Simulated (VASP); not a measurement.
# Sr2Li3Mo (R-3m) in VASP: a series of runs

Runs on Sr2Li3Mo. Level: PBE. Tasks: single point.

Program: VASP 6.6.1. These are calculated values, not measurements. Logs are shortened: lines on timing, memory, paths and dates and some standing lists are left out, and cuts for length are marked.

## (1) The cell of the first run

The structure is trigonal, space group R-3m (No. 166). Conventional cell: a = 5.936 Å, b = 5.936 Å, c = 15.005 Å, α = 90.00°, β = 90.00°, γ = 120.00°. Li (site symmetry 2/m) has 4 Li at 2.97 Å and 2 Mo at 3.03 Å and 6 Sr at 3.49 to 3.56 Å within 3.9 Å. Sr (site symmetry 3m) has 3 Mo at 3.47 Å and 9 Li at 3.49 to 3.56 Å and 4 Sr at 3.59 to 3.92 Å within 4.6 Å. Mo (site symmetry -3m) has 6 Li at 3.03 Å and 6 Sr at 3.47 Å within 4.0 Å.

The cell was generated, and may not be a known phase.

## (2) Single point, PBE, collinear spin

The input, INCAR:

```
ALGO = Normal
EDIFF = 1E-6
ENCUT = 520
GGA = PE
ISIF = 2
ISMEAR = 0
ISPIN = 2
LASPH = T
LCHARG = T
LELF = T
LMAXMIX = 4
LORBIT = 11
LREAL = F
LVHAR = T
LWAVE = F
MAGMOM = 0 0 0 0 0 1
NBANDS = 34
NELM = 150
PREC = Accurate
SIGMA = 0.1
```

The input, KPOINTS:

```
k-points
0
Gamma
  6 6 6
```

The input, POSCAR:

```
Sr2Li3Mo
1.0
    2.9678841205      1.7135086959      5.0015730337
   -2.9678841205      1.7135086959      5.0015730337
    0.0000000000     -3.4270173918      5.0015730337
Li Sr Mo
3 2 1
Direct
    0.0000000000      0.0000000000      0.5000000000
    0.5000000000      0.0000000000      0.0000000000
    0.0000000000      0.5000000000      0.0000000000
    0.6305921932      0.6305921932      0.6305921932
    0.3694078068      0.3694078068      0.3694078068
    0.0000000000      0.0000000000      0.0000000000
```

Potentials or basis: VASP PAW PBE potentials, release 64 (Li_sv, Sr_sv, Mo_sv).

On the command line:

```
cat potpaw_PBE.64/Li_sv/POTCAR potpaw_PBE.64/Sr_sv/POTCAR potpaw_PBE.64/Mo_sv/POTCAR > POTCAR
mpirun -np 1 vasp_std > vasp.out
```

OUTCAR:

```text
EDIFF = 1E-6
   ENCUT = 520
   GGA = PE
   ISIF = 2
   ISMEAR = 0
   ISPIN = 2
   LASPH = T
   LORBIT = 11
   LREAL = F
   NELM = 150
   PREC = Accurate

 ion  position               nearest neighbor table
   1  0.000  0.000  0.500-   6 3.03   6 3.03   4 3.49   5 3.49   4 3.56   4 3.56   5 3.56   5 3.56

   2  0.500  0.000  0.000-   6 3.03   6 3.03   4 3.49   5 3.49   4 3.56   5 3.56   5 3.56   4 3.56

   3  0.000  0.500  0.000-   6 3.03   6 3.03   4 3.49   5 3.49   4 3.56   5 3.56   4 3.56   5 3.56

   4  0.631  0.631  0.631-   6 3.47   6 3.47   6 3.47   3 3.49   2 3.49   1 3.49   1 3.56   1 3.56
                             2 3.56   3 3.56   3 3.56   2 3.56   5 3.59   5 3.59   5 3.59   5 3.92
   5  0.369  0.369  0.369-   6 3.47   6 3.47   6 3.47   2 3.49   3 3.49   1 3.49   1 3.56   1 3.56
                             2 3.56   3 3.56   2 3.56   3 3.56   4 3.59   4 3.59   4 3.59   4 3.92
   6  0.000  0.000  0.000-   2 3.03   3 3.03   3 3.03   2 3.03   1 3.03   1 3.03   4 3.47   5 3.47
                             4 3.47   5 3.47   4 3.47   5 3.47

  LATTYP: Found a trigonal (rhomboedric) cell.
 ALAT       =     6.0630174843
 COS(alpha) =     0.5207675311

  Lattice vectors:

 A1 = (   2.9678841205,   1.7135086959,   5.0015730337)
 A2 = (  -2.9678841205,   1.7135086959,   5.0015730337)
 A3 = (   0.0000000000,  -3.4270173918,   5.0015730337)

Analysis of symmetry for initial positions (statically):
=====================================================================
 Subroutine PRICEL returns:
 Original cell was already a primitive cell.

 Routine SETGRP: Setting up the symmetry group for a
 trigonal (rhombohedral) supercell.

 Subroutine GETGRP returns: Found 12 space group operations
 (whereof 12 operations were pure point group operations)
 out of a pool of 12 trial point group operations.

The static configuration has the point symmetry D_3d.

Analysis of symmetry for dynamics (positions and initial velocities):
=====================================================================
 Subroutine PRICEL returns:
 Original cell was already a primitive cell.

 Routine SETGRP: Setting up the symmetry group for a
 trigonal (rhombohedral) supercell.

 Subroutine GETGRP returns: Found 12 space group operations
 (whereof 12 operations were pure point group operations)
 out of a pool of 12 trial point group operations.

The dynamic configuration has the point symmetry D_3d.

Analysis of structural, dynamic, and magnetic symmetry:
[... 155 lines left out ...]
 NGX is ok and might be reduce to    48

 number of electron      42.9999997 magnetization       2.8557481

 Free energy of the ion-electron system (eV)
  ---------------------------------------------------
  ext. energy  EPLUGINS =         0.00000000
  ---------------------------------------------------
  free energy    TOTEN  =       -17.06717435 eV

  energy without entropy =      -17.04753226  energy(sigma->0) =      -17.05735331

 E-fermi :   2.7726     XC(G=0):  -8.5126

 val. band max:        2.7652289677   @ k =   0.1667  -0.0000  -0.0000
 cond. band min:       2.7775922799   @ k =  -0.1667   0.1667   0.0000
 fundamental gap:      0.0123633122
 Fermi energy:         2.7725810249

 spin component 1

 k-point     1 :       0.0000    0.0000    0.0000
  band No.  band energies     occupation
      1     -58.3821      1.00000
      2     -43.1915      1.00000
      3     -43.1783      1.00000
      4     -43.1783      1.00000
      5     -32.8363      1.00000
      6     -32.7654      1.00000
[... 853 lines left out ...]
     32       6.6898      0.00000
     33       7.3186      0.00000

 [... further k-points ...]

 spin component 2

 k-point     1 :       0.0000    0.0000    0.0000
  band No.  band energies     occupation
      1     -56.8480      1.00000
      2     -43.2019      1.00000
      3     -43.1887      1.00000
      4     -43.1887      1.00000
      5     -32.8497      1.00000
      6     -32.7773      1.00000
[... 853 lines left out ...]
     32       6.7481      0.00000
     33       7.4656      0.00000

 [... further k-points ...]

 [bands above 33 left out]

------------------------ aborting loop because EDIFF is reached ----------------------------------------

  FORCE on cell =-STRESS in cart. coord.  units (eV):
  Direction    XX          YY          ZZ          XY          YZ          ZX
  --------------------------------------------------------------------------------------
  -------------------------------------------------------------------------------------
  Total        1.4234027      1.4234027      1.7453123      0.0000000      0.0000000      0.0000000
  in kB       14.9433248     14.9433248     18.3228321      0.0000000      0.0000000      0.0000000
  external PRESSURE =      16.0698272 kB  Pullay stress =       0.0000000 kB

 VOLUME and BASIS-vectors are now :
 -----------------------------------------------------------------------------
  energy-cutoff  :      520.00
  volume of cell :      152.61
      direct lattice vectors                 reciprocal lattice vectors
     2.967884120  1.713508696  5.001573034     0.168470189  0.097266309  0.066645699
    -2.967884120  1.713508696  5.001573034    -0.168470189  0.097266309  0.066645699
     0.000000000 -3.427017392  5.001573034     0.000000000 -0.194532618  0.066645699

 POSITION                                       TOTAL-FORCE (eV/Angst)
 -----------------------------------------------------------------------------------
      0.00000     -1.71351      2.50079         0.000000      0.000000     -0.000000
      1.48394      0.85675      2.50079        -0.000000      0.000000     -0.000000
     -1.48394      0.85675      2.50079         0.000000      0.000000     -0.000000
      0.00000      0.00000      9.46186        -0.000000     -0.000000     -0.151938
      0.00000      0.00000      5.54286        -0.000000      0.000000      0.151938
      0.00000      0.00000      0.00000        -0.000000      0.000000     -0.000000
 -----------------------------------------------------------------------------------
    total drift:                                0.000000     -0.000000      0.000000

  FREE ENERGIE OF THE ION-ELECTRON SYSTEM (eV)
  ---------------------------------------------------
  free  energy   TOTEN  =       -17.0671743529 eV

  energy  without entropy=      -17.0475322601  energy(sigma->0) =      -17.05735331

 total charge

# of ion       s       p       d       tot
------------------------------------------
    1        2.041   0.050   0.000   2.091
    2        2.041   0.050   0.000   2.091
    3        2.041   0.050   0.000   2.091
    4        2.065   5.723   0.230   8.018
    5        2.065   5.723   0.230   8.018
    6        2.340   6.015   3.840  12.195
--------------------------------------------------
tot         12.593  17.611   4.300  34.504

 magnetization (x)

# of ion       s       p       d       tot
------------------------------------------
    1       -0.002  -0.000   0.000  -0.003
    2       -0.002  -0.000   0.000  -0.003
    3       -0.002  -0.000   0.000  -0.003
    4       -0.006   0.005  -0.019  -0.020
    5       -0.006   0.005  -0.019  -0.020
    6        0.042   0.039   2.379   2.459
--------------------------------------------------
tot          0.023   0.049   2.340   2.412
```

It took 13 min on 1 thread of AMD EPYC (Zen 3), shared host; peak memory 0.54 GiB.

What came out:

```yaml
Free_energy: -17.0672 eV
Largest_force: 0.152 eV/Å
Net_moment: 2.86 μB per cell
Site_moments: Li -0.00; Sr -0.02; Mo +2.46 μB
Valence_electrons_inside_the_program's_atomic_spheres: Li 2.09; Sr 8.02; Mo 12.20
```

Forces in eV/Å, atoms in the order of the input:
```
Li   0.000  0.000  0.000
Li   0.000  0.000  0.000
Li   0.000  0.000  0.000
Sr   0.000  0.000 -0.152
Sr   0.000  0.000  0.152
Mo   0.000  0.000  0.000
```

Caveat: the cutoff is under 1.25 times the usual one of these potentials, so pressure, stress and relaxed cells hold a basis-set (Pulay) error.

## (3) Single point, PBE

This run uses another cell than the first one, of 17.85 Å³/atom.

The input, INCAR:

```
SYSTEM = Sr2Li3Mo
ALGO = Normal
EDIFF = 1E-6
ENCUT = 520
GGA = PE
ISIF = 2
ISMEAR = 0
LASPH = .True.
LCHARG = .True.
LELF = .True.
LREAL = .False.
LVHAR = .True.
LWAVE = .False.
NBANDS = 30
NELM = 100
PREC = Accurate
SIGMA = 0.1
```

The input, KPOINTS:

```
k-points
0
Gamma
  6 6 6
  0 0 0
```

The input, POSCAR:

```
Sr2Li3Mo
1.0
    2.8010016000      1.6171590300      3.9417009100
   -2.8010016000      1.6171590300      3.9417009100
    0.0000000000     -3.2343180500      3.9417009100
Li Sr Mo
3 2 1
Direct
    0.0000000000      0.0000000000      0.5000000000
    0.5000000000      0.0000000000      0.0000000000
    0.0000000000      0.5000000000      0.0000000000
    0.6297956100      0.6297956100      0.6297956100
    0.3702043900      0.3702043900      0.3702043900
    0.0000000000      0.0000000000      0.0000000000
```

Potentials or basis: VASP PAW PBE potentials, release 64 (Li_sv, Sr_sv, Mo_sv).

On the command line:

```
cat potpaw_PBE.64/Li_sv/POTCAR potpaw_PBE.64/Sr_sv/POTCAR potpaw_PBE.64/Mo_sv/POTCAR > POTCAR
mpirun -np 1 vasp_std > vasp.out
```

It took 1.7 min on 1 thread of Intel Xeon Platinum 8488C (Sapphire Rapids), shared host; peak memory 0.29 GiB.

The run converged. Its results:

| Property | Result |
| --- | --- |
| Free energy | -14.6127 eV |
| Largest force | 0.149 eV/Å |
| Band gap on the k mesh | zero (an odd number of electrons rules out a gap without spin polarisation) |

Forces in eV/Å, atoms in the order of the input:
```
Li   0.000  0.000  0.000
Li   0.000  0.000  0.000
Li   0.000  0.000  0.000
Sr   0.000  0.000  0.149
Sr   0.000  0.000 -0.149
Mo   0.000  0.000  0.000
```

Levels at points of the mesh, in eV from the Fermi level:
```tsv
k point	band 20	band 21	band 22	band 23	band 24	band 25
(0.00, 0.00, 0.00)	-0.12	-0.12	0.37	0.37	0.74	1.00
(0.50, 0.00, 0.00)	-0.52	-0.11	0.01	0.85	1.14	2.10
(0.50, 0.50, 0.00)	-0.48	-0.34	-0.20	0.05	1.10	1.68
(0.50, 0.50, 0.50)	-0.78	-0.20	-0.20	0.48	0.48	2.35
```

Caveat: the cutoff is under 1.25 times the usual one of these potentials, so pressure, stress and relaxed cells hold a basis-set (Pulay) error.
